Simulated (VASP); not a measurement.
Here is a VASP 6.6.1 calculation.

The input INCAR:

```
PREC = Accurate ; ENCUT = 520
EDIFF = 1E-7 ; ISMEAR = -1
SIGMA = 0.05 ; LREAL = Auto
LASPH = T ; NELM = 150
ALGO = Normal ; ISIF = 2
LWAVE = F ; LCHARG = F
ISPIN = 2 ; MAGMOM = 0 0 0 0.111 0 0 0 0 0 0 0 0 0 0.111 0 0 0 0 0 0 0 0 0.111 0 0.111 0 0 0 0 0 0 0 0 0 0 0 0 0 0 0.111 0 0.111 0 0 0 0 0 0 0 0 0.111 0 0 0 0 0 0 0 0 0 0.111 0 0 0 0.111
LORBIT = 11 ; GGA = PS
ISYM = 0 ; NBANDS = 298
LUSENCCL = F
```

Contents of KPOINTS:

```
Automatic mesh
0
Gamma
  1 1 1
  0.25 0.25 0.25
```

Contents of POSCAR:

```
Ca32HO32
1.0
    9.5352000000      0.0000000000      0.0000000000
    0.0000000000      9.5352000000      0.0000000000
    0.0000000000      0.0000000000      9.5352000000
O Ca H
32 32 1
Direct
    0.2502860000      0.9995070000      0.9997600000
    0.2501220000      0.9999990000      0.5003490000
    0.2501430000      0.5001040000      0.0002420000
    0.2457680000      0.5044080000      0.5046960000
    0.7503290000      0.9999700000      0.0002290000
    0.7507310000      0.9995120000      0.5002650000
    0.7507240000      0.5000220000      0.9998100000
    0.7502160000      0.5000860000      0.5003710000
    0.9998370000      0.2500230000      0.9998000000
    0.0002670000      0.2498860000      0.5003810000
    0.0002500000      0.7500820000      0.0002180000
    0.9998000000      0.7504650000      0.5002840000
    0.5004070000      0.2498530000      0.0002830000
    0.5047040000      0.2454870000      0.5046840000
    0.5003140000      0.7504510000      0.9997880000
    0.5003790000      0.7499340000      0.5003700000
    0.9998020000      0.9995540000      0.2502280000
    0.0002380000      0.9999580000      0.7502840000
    0.0002730000      0.5001560000      0.2501130000
    0.9997750000      0.5000100000      0.7507330000
    0.5003930000      0.9999910000      0.2501250000
    0.5003000000      0.9994910000      0.7506960000
    0.5046900000      0.5044440000      0.2457860000
    0.5003750000      0.5000560000      0.7502110000
    0.2457810000      0.2455040000      0.2457660000
    0.2501370000      0.2498140000      0.7502100000
    0.2501220000      0.7499330000      0.2501110000
    0.2502740000      0.7504100000      0.7507050000
    0.7502260000      0.2498840000      0.2501240000
    0.7507350000      0.2499520000      0.7507270000
    0.7507290000      0.7504520000      0.2502570000
    0.7502920000      0.7500020000      0.7502810000
    0.0002330000      0.9999270000      0.0001840000
    0.9999360000      0.9996790000      0.5002790000
    0.9999390000      0.5000060000      0.9999460000
    0.9995330000      0.5003100000      0.5005610000
    0.5002660000      0.9996640000      0.9999260000
    0.5006080000      0.9992810000      0.5005790000
    0.5005770000      0.5003180000      0.9995500000
    0.5022530000      0.5019690000      0.5022030000
    0.2499280000      0.2496420000      0.9995330000
    0.2482400000      0.2480120000      0.5022060000
    0.2502290000      0.7502830000      0.9999370000
    0.2499310000      0.7506650000      0.5005470000
    0.7505490000      0.2499440000      0.9999090000
    0.7509430000      0.2496380000      0.5005610000
    0.7503090000      0.7500160000      0.0001850000
    0.7505710000      0.7502950000      0.5002780000
    0.2499250000      0.9992780000      0.2499320000
    0.2502390000      0.9996710000      0.7505180000
    0.2482590000      0.5019670000      0.2482460000
    0.2499040000      0.5003150000      0.7509300000
    0.7505620000      0.9996700000      0.2501770000
    0.7502770000      0.9999420000      0.7502840000
    0.7509520000      0.5003130000      0.2498820000
    0.7505600000      0.5000160000      0.7505550000
    0.9995420000      0.2496350000      0.2498790000
    0.9999370000      0.2499550000      0.7505490000
    0.9999410000      0.7503000000      0.2502160000
    0.0002140000      0.7500180000      0.7502630000
    0.5022370000      0.2479920000      0.2482610000
    0.5005620000      0.2496740000      0.7509190000
    0.5006110000      0.7506860000      0.2499000000
    0.5002820000      0.7502850000      0.7505560000
    0.3752240000      0.3749840000      0.3752280000
```

Potentials or basis: VASP PAW PBE potentials, release 64 (O, Ca_sv, H).

The run is started by

```bash
$ cat potpaw_PBE.64/O/POTCAR potpaw_PBE.64/Ca_sv/POTCAR potpaw_PBE.64/H/POTCAR > POTCAR
$ mpirun -np 1 vasp_std > vasp.out
```

Q: Predict the net moment.

A: 1.00 μB per cell.

Q: Estimate the largest force.

A: 0.016 eV/Å.

Forces on the atoms (eV/Å):
```
O   -0.002  0.002  0.002
O    0.001 -0.001  0.000
O    0.000  0.000  0.001
O    0.010 -0.007 -0.005
O   -0.002 -0.001 -0.001
O   -0.003  0.001 -0.002
O   -0.002 -0.001 -0.002
O    0.001  0.001  0.000
O   -0.002 -0.002 -0.001
O   -0.001 -0.001 -0.002
O   -0.001 -0.003  0.000
O    0.000 -0.003 -0.002
O   -0.002  0.000 -0.002
O   -0.006  0.009 -0.006
O   -0.002 -0.002  0.000
O    0.000  0.001 -0.001
O    0.000  0.000  0.000
O    0.000  0.000  0.000
O    0.000 -0.002  0.001
O    0.001 -0.001 -0.004
O   -0.001  0.000 -0.001
O   -0.003  0.002 -0.002
O   -0.004 -0.008  0.009
O    0.000  0.002  0.001
O    0.010  0.008  0.009
O    0.001  0.002  0.000
O    0.000  0.002  0.000
O   -0.003  0.000 -0.002
O    0.001 -0.001  0.000
O   -0.003  0.002 -0.003
O   -0.002 -0.001 -0.003
O    0.001  0.000 -0.001
Ca   0.002  0.003  0.002
Ca   0.001  0.001  0.000
Ca   0.002  0.001  0.000
Ca  -0.003  0.000  0.001
Ca   0.002  0.001  0.001
Ca  -0.001 -0.004 -0.001
Ca   0.001 -0.001 -0.004
Ca  -0.004 -0.003 -0.002
Ca   0.000  0.000 -0.003
Ca   0.003  0.001 -0.002
Ca   0.000  0.000  0.000
Ca   0.000  0.003  0.002
Ca   0.001  0.001  0.002
Ca   0.004  0.001  0.001
Ca   0.000  0.001  0.002
Ca  -0.001 -0.001  0.000
Ca   0.000 -0.003 -0.002
Ca   0.000  0.000  0.001
Ca   0.002 -0.002  0.002
Ca   0.001 -0.001  0.003
Ca   0.000  0.001  0.002
Ca   0.001  0.001  0.000
Ca   0.003  0.000  0.002
Ca  -0.001 -0.001 -0.001
Ca  -0.003  0.001  0.002
Ca   0.001  0.000  0.000
Ca   0.001  0.000  0.000
Ca   0.002  0.000  0.001
Ca  -0.003  0.002  0.002
Ca   0.002 -0.002  0.004
Ca  -0.001  0.003  0.001
Ca   0.000 -0.002 -0.001
H    0.001  0.000  0.000
```

Caveat: the PAW data sets were made with another functional, which shifts forces and pressure a little.

Cost: the PBEsol single point behind this (65 atoms in its input) took 4.5 min of wall time on one NVIDIA H100 GPU, with one MPI rank of AMD EPYC 7R13 (Zen 3). The host and GPU were shared with other jobs, which can slow a run.
